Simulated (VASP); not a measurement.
# Fe (P6_3/mmc) in VASP: single point with PBE

Aim: the single point of Fe with PBE.

All numbers are computed with VASP 6.6.1; they aren't measurements. Logs are shortened: lines on timing, memory, paths and dates and some standing lists are left out, and cuts for length are marked.

## (1) The cell of the first run

The structure is hexagonal, space group P6_3/mmc (No. 194). The conventional cell has a = 2.461 Å, b = 2.461 Å, c = 3.889 Å, α = 90.00°, β = 90.00°, γ = 120.00°. Within 3.2 Å of Fe (site symmetry -6m2) lie 12 Fe at 2.41 to 2.46 Å.

This isn't the form of Fe at room conditions, which is bcc.

## (2) Single point, PBE, collinear spin, ferromagnetic start

POSCAR

```
Fe
1.0
    2.4609252295      0.0000000000      0.0000000000
   -1.2304626148      2.1312237656      0.0000000000
    0.0000000000      0.0000000000      3.8894756894
Fe
2
Direct
    0.3333333333      0.6666666667      0.2500000000
    0.6666666667      0.3333333333      0.7500000000
```

INCAR.step1

```
SYSTEM = Fe
  PREC = Accurate
  ENCUT = 520
  EDIFF = 1E-6
  ISMEAR = -1
  SIGMA = 0.05
  LREAL = .FALSE.
  LASPH = .TRUE.
  NELM = 150
  ALGO = Normal
  ISIF = 2
  LWAVE = .FALSE.
  LCHARG = .TRUE.
  ISPIN = 2
  MAGMOM = 2.5 2.5
  LMAXMIX = 4
  GGA = PE
  NBANDS = 19
```

KPOINTS.step1

```
regular mesh
0
G
  17 17 9
  0 0 0
```

INCAR.step2

```
SYSTEM = Fe
  PREC = Accurate
  ENCUT = 520
  EDIFF = 1E-6
  ISMEAR = -5
  SIGMA = 0.05
  LREAL = .FALSE.
  LASPH = .TRUE.
  NELM = 150
  ALGO = Normal
  ISIF = 2
  LWAVE = .FALSE.
  LCHARG = .FALSE.
  ISPIN = 2
  MAGMOM = 2.5 2.5
  LORBIT = 10
  LMAXMIX = 4
  GGA = PE
  NBANDS = 19
  NEDOS = 2001
  ICHARG = 11
```

KPOINTS.step2

```
regular mesh
0
G
  26 26 14
  0 0 0
```

Potentials or basis: VASP PAW PBE potentials, release 64 (Fe).

Started as:

```
$ cat potpaw_PBE.64/Fe/POTCAR > POTCAR
$ cp INCAR.step1 INCAR
$ cp KPOINTS.step1 KPOINTS
$ mpirun -np 1 vasp_std > vasp.out
$ cp INCAR.step2 INCAR
$ cp KPOINTS.step2 KPOINTS
$ mpirun -np 1 vasp_std > vasp.out
```

OUTCAR:

```text
SYSTEM = Fe
   PREC = Accurate
   ENCUT = 520
   EDIFF = 1E-6
   ISMEAR = -5
   LREAL = .FALSE.
   LASPH = .TRUE.
   NELM = 150
   ISIF = 2
   ISPIN = 2
   LORBIT = 10
   GGA = PE
   ICHARG = 11

 ion  position               nearest neighbor table
   1  0.333  0.667  0.250-   2 2.41   2 2.41   2 2.41   2 2.41   2 2.41   2 2.41
   2  0.667  0.333  0.750-   1 2.41   1 2.41   1 2.41   1 2.41   1 2.41   1 2.41

  LATTYP: Found a hexagonal cell.
 ALAT       =     2.4609252295
 C/A-ratio  =     1.5804932400

  Lattice vectors:

 A1 = (   2.4609252295,   0.0000000000,   0.0000000000)
 A2 = (  -1.2304626148,   2.1312237656,   0.0000000000)
 A3 = (   0.0000000000,   0.0000000000,   3.8894756894)

Analysis of symmetry for initial positions (statically):
=====================================================================
 Subroutine PRICEL returns:
 Original cell was already a primitive cell.

 Routine SETGRP: Setting up the symmetry group for a
 hexagonal supercell.

 Subroutine GETGRP returns: Found 24 space group operations
 (whereof 12 operations were pure point group operations)
 out of a pool of 24 trial point group operations.

The static configuration has the point symmetry D_3d.
 The point group associated with its full space group is D_6h.

Analysis of symmetry for dynamics (positions and initial velocities):
=====================================================================
 Subroutine PRICEL returns:
 Original cell was already a primitive cell.

 Routine SETGRP: Setting up the symmetry group for a
 hexagonal supercell.

 Subroutine GETGRP returns: Found 24 space group operations
 (whereof 12 operations were pure point group operations)
 out of a pool of 24 trial point group operations.

The dynamic configuration has the point symmetry D_3d.
 The point group associated with its full space group is D_6h.

Analysis of structural, dynamic, and magnetic symmetry:
=====================================================================
 Subroutine PRICEL returns:
 Original cell was already a primitive cell.

 Routine SETGRP: Setting up the symmetry group for a
 hexagonal supercell.

 Subroutine GETGRP returns: Found 24 space group operations
 (whereof 12 operations were pure point group operations)
 out of a pool of 24 trial point group operations.

The overall configuration has the point symmetry D_3d.
 The point group associated with its full space group is D_6h.

 Subroutine INISYM returns: Found 24 space group operations
 (whereof 12 operations are pure point group operations),
 and found     1 'primitive' translations

----------------------------------------------------------------------------------------

                                     Primitive cell

  volume of cell :      20.3995

  direct lattice vectors                    reciprocal lattice vectors
     2.460925229  0.000000000  0.000000000     0.406351232  0.234606993  0.000000000
    -1.230462615  2.131223766  0.000000000     0.000000000  0.469213987  0.000000000
     0.000000000  0.000000000  3.889475689     0.000000000  0.000000000  0.257104062

  length of vectors
     2.460925229  2.460925230  3.889475689     0.469213987  0.469213987  0.257104062

  position of ions in fractional coordinates (direct lattice)
     0.333333333  0.666666667  0.250000000
     0.666666667  0.333333333  0.750000000

  ion indices of the primitive-cell ions
   primitive index   ion index
                 1           1
                 2           2

----------------------------------------------------------------------------------------

 KPOINTS: regular mesh

Automatic generation of k-mesh.
 Grid dimensions read from file:
 generate k-points for:   26   26   14

 Generating k-lattice:

  Cartesian coordinates                     Fractional coordinates (reciprocal lattice)
     0.015628894  0.009023346  0.000000000     0.038461538 -0.000000000  0.000000000
     0.000000000  0.018046692  0.000000000     0.000000000  0.038461538  0.000000000
     0.000000000  0.000000000  0.018364576     0.000000000  0.000000000  0.071428571

  Length of vectors
     0.018046692  0.018046692  0.018364576

  Shift w.r.t. Gamma in fractional coordinates (k-lattice)
     0.000000000  0.000000000  0.000000000

 TETIRR: Found   9646 inequivalent tetrahedra from    56784

 Subroutine IBZKPT returns following result:
 ===========================================

 Found    560 irreducible k-points:

 Following reciprocal coordinates:
            Coordinates               Weight
  0.000000  0.000000  0.000000      1.000000
  0.038462  0.000000  0.000000      6.000000
  0.076923  0.000000  0.000000      6.000000
  0.115385  0.000000  0.000000      6.000000
  0.153846  0.000000  0.000000      6.000000
  0.192308  0.000000  0.000000      6.000000
[... 16 lines left out ...]
  0.346154  0.038462  0.000000     12.000000
  0.384615  0.038462  0.000000     12.000000
 [... further k-points ...]
   k-points           NKPTS =    560   k-points in BZ     NKDIM =    560   number of bands    NBANDS=     19
   number of dos      NEDOS =   2001   number of ions     NIONS =      2
   total plane-waves  NPLWV =   9720
   dimension x,y,z NGX =    18 NGY =   18 NGZ =   30
   dimension x,y,z NGXF=    36 NGYF=   36 NGZF=   60
   ions per type =               2
   NGX,Y,Z   is equivalent  to a cutoff of  12.16, 12.16, 12.82 a.u.
   NGXF,Y,Z  is equivalent  to a cutoff of  24.32, 24.32, 25.65 a.u.
 SYSTEM =  Fe
   PREC   = accura    normal or accurate (medium, high low for compatibility)
   ISTART =      0    job   : 0-new  1-cont  2-samecut
   ICHARG =     11    charge: 1-file 2-atom 10-const
   ISPIN  =      2    spin polarized calculation?
   LNONCOLLINEAR =      F non collinear calculations
   LSORBIT =      F    spin-orbit coupling
   LASPH  =      T    aspherical Exc in radial PAW
   ENCUT  =  520.0 eV  38.22 Ry    6.18 a.u.   4.58  4.58  7.23*2*pi/ulx,y,z
   NELM   =    150;   NELMIN=  2; NELMDL=  0     # of ELM steps
   EDIFF  = 0.1E-05   stopping-criterion for ELM
   LREAL  =      F    real-space projection
   EDIFFG = 0.1E-04   stopping-criterion for IOM
   NSW    =      0    number of steps for IOM
   IBRION =     -1    ionic relax: 0-MD 1-quasi-New 2-CG
   NFREE  =      0    steps in history (QN), initial steepest desc. (CG)
   ISIF   =      2    stress and relaxation
   ISYM   =      2    0-nonsym 1-usesym 2-fastsym
   POTIM  = 0.5000    time-step for ionic-motion
   TEBEG  =    0.0;   TEEND  =   0.0 temperature during run
   PSTRESS=    0.0 pullay stress
   NELECT =      16.0000    total number of electrons
   NUPDOWN=      -1.0000    fix difference up-down
   EMIN   =  10.00;   EMAX   =-10.00  energy-range for DOS
   EFERMI =   0.00;   METHOD = LEGACY
   ISMEAR =    -5;   SIGMA  =   0.05  broadening in eV -4-tet -1-fermi 0-gaus
   EFERMI_NEDOS =   21; number of points for ismear=-14 and -15
   IALGO  =     38    algorithm
   IMIX   =      4    mixing-type and parameters
     AMIX     =   0.40;   BMIX     =  1.00
     AMIX_MAG =   1.60;   BMIX_MAG =  1.00
  volume/ion in A,a.u.               =      10.20        68.83
  Fermi-wavevector in a.u.,A,eV,Ry     =   1.509763  2.853038 31.012888  2.279383
  Thomas-Fermi vector in A             =   2.620042
   LORBIT       =     10    0 simple, 1 ext, 2 COOP (PROOUT), +10 PAW based schemes
   GGA     = PE    functional components
   LHFCALC =     F    Hartree Fock is set to
   AEXX    =    0.0000 exact exchange contribution
   IVDW    =     0    specifies the selected vdW correction
   LEPSILON=     F    determine dielectric tensor
   LRPA    =     F    only Hartree local field effects (RPA)
 spin polarized calculation
 Fermi weights with tetrahedron method with Bloechl corrections
  energy-cutoff  :      520.00
  volume of cell :       20.40
 maximum number of plane-waves:       568

 number of electron      16.0000007 magnetization       0.0001472

 Free energy of the ion-electron system (eV)
  ---------------------------------------------------
  ext. energy  EPLUGINS =         0.00000000
  ---------------------------------------------------
  free energy    TOTEN  =       -16.30761460 eV

  energy without entropy =      -16.30761460  energy(sigma->0) =      -16.30761460

 E-fermi :   6.8939     XC(G=0): -13.7864

 val. band max:        6.9500860785   @ k =   0.4615   0.0385   0.5000
 cond. band min:       6.8744684243   @ k =   0.4615   0.0769   0.5000
 fundamental gap:     -0.0756176543
 Fermi energy:         6.8939216723

 spin component 1

 k-point     1 :       0.0000    0.0000    0.0000
  band No.  band energies     occupation
      1      -2.0136      1.00000
      2       1.9727      1.00000
      3       5.2472      1.00000
      4       5.2472      1.00000
      5       5.3788      1.00000
      6       5.7117      1.00000
[... 11 lines left out ...]
     18      33.3771      0.00000
     19      33.9783      0.00000
[... 485 lines left out ...]
 k-point    24 :       0.3846    0.0385    0.0000
  band No.  band energies     occupation
      1       2.0574      1.00000
      2       2.6448      1.00000
      3       2.9383      1.00000
      4       4.5110      1.00000
      5       5.0087      1.00000
      6       5.4453      1.00000
[... 11 lines left out ...]
     18      30.0393      0.00000
     19      31.5829      0.00000

 [... further k-points ...]

 spin component 2

 k-point     1 :       0.0000    0.0000    0.0000
  band No.  band energies     occupation
      1      -2.0137      1.00000
      2       1.9727      1.00000
      3       5.2473      1.00000
      4       5.2473      1.00000
      5       5.3789      1.00000
      6       5.7118      1.00000
[... 11 lines left out ...]
     18      33.3791      0.00000
     19      33.9783      0.00000
[... 485 lines left out ...]
 k-point    24 :       0.3846    0.0385    0.0000
  band No.  band energies     occupation
      1       2.0574      1.00000
      2       2.6448      1.00000
      3       2.9384      1.00000
      4       4.5110      1.00000
      5       5.0088      1.00000
      6       5.4454      1.00000
[... 11 lines left out ...]
     18      30.0393      0.00000
     19      31.5829      0.00000

 [... further k-points ...]
[... 5 lines left out ...]
  --------------------------------------------------------------------------------------
  -------------------------------------------------------------------------------------
  Total       -0.2694783     -0.2694783     -0.2882143      0.0000000      0.0000000      0.0000000
  in kB      -21.1648845    -21.1648845    -22.6364108      0.0000000      0.0000000      0.0000000
  external PRESSURE =     -21.6553933 kB  Pullay stress =       0.0000000 kB

 VOLUME and BASIS-vectors are now :
 -----------------------------------------------------------------------------
  energy-cutoff  :      520.00
  volume of cell :       20.40
      direct lattice vectors                 reciprocal lattice vectors
     2.460925229  0.000000000  0.000000000     0.406351232  0.234606993  0.000000000
    -1.230462615  2.131223766  0.000000000     0.000000000  0.469213987  0.000000000
     0.000000000  0.000000000  3.889475689     0.000000000  0.000000000  0.257104062

 POSITION                                       TOTAL-FORCE (eV/Angst)
 -----------------------------------------------------------------------------------
     -0.00000      1.42082      0.97237        -0.000000      0.000000      0.000000
      1.23046      0.71041      2.91711         0.000000      0.000000      0.000000
 -----------------------------------------------------------------------------------
    total drift:                               -0.000000      0.000000     -0.000000

  FREE ENERGIE OF THE ION-ELECTRON SYSTEM (eV)
  ---------------------------------------------------
  free  energy   TOTEN  =       -16.3076145993 eV

  energy  without entropy=      -16.3076145993  energy(sigma->0) =      -16.30761460

 total charge

# of ion       s       p       d       tot
------------------------------------------
    1        0.535   0.637   6.336   7.508
    2        0.535   0.637   6.336   7.508
--------------------------------------------------
tot          1.071   1.275  12.671  15.017

 magnetization (x)

# of ion       s       p       d       tot
------------------------------------------
    1       -0.000  -0.000   0.000   0.000
    2       -0.000  -0.000   0.000   0.000
--------------------------------------------------
tot         -0.000  -0.000   0.000   0.000
```

Wall time 2.6 min (1 thread of Intel Xeon 6975P-C (Granite Rapids), shared host); peak memory 0.43 GiB.

Results:

```
Net moment                                            : 0.00 μB per cell
Valence electrons inside the program's atomic spheres : Fe 7.51
```

Caveat: the moments typed at the start vanished in this run.
